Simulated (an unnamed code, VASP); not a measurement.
Two plane-wave programs on Mn3Cu

```
CELL_PARAMETERS angstrom
3.36104 0.00000 0.00000
0.00000 3.36104 0.00000
0.00000 0.00000 3.36104
ATOMIC_POSITIONS crystal
Mn 0.00000 0.50000 0.50000
Mn 0.50000 0.00000 0.50000
Mn 0.50000 0.50000 0.00000
Cu 0.00000 0.00000 0.00000
```

Alike in both runs: task single point; functional PBE; k mesh 12 × 12 × 12; occupations gaussian, width 0.1 eV; collinear spin.

```csv
,VASP,unnamed code
version,VASP 6.6.1,unnamed code
potentials or method,"VASP PAW PBE potentials, release 64 (Mn_pv, Cu)","scalar-relativistic, plane waves, PAW"
plane-wave cutoff (eV),520,420
valence electrons in the cell,50,64
```

The unnamed code gave:

* gap on the k mesh at the Fermi level (eV): none
* net moment per atom (μB): 0.08
* size of the moment on the site where the two differ most (μB): 1.28

**Question.** What did VASP give for the same quantities?

**Answer.** gap on the k mesh at the Fermi level (eV): none; net moment per atom (μB): 0.09; size of the moment on the site where the two differ most (μB): 1.38.

Site moments also hang on the region over which each program counts them. A gap of «none» marks a metal or a gap that the smearing closes. The functional is the same, so the differences come from potentials, cutoffs and numerics. VASP's potentials hold 50 valence electrons a cell and the unnamed code's 64, so a difference there can come from the potentials and not from the codes.

Run times:

- unnamed code: 110 s of wall time on 1 thread of an Intel Xeon Platinum 8175M (Skylake/Cascade Lake), started by `dft run input.yaml --threads 1 --pin off --max-ram 2560MiB --backend cpu --events-out ev --progress --plain --runs-dir out`.

Each run was timed once on a shared host, so it is rough. A run may also have computed things that aren't shown. The unnamed code was a development build. These times show the scale of the cost.
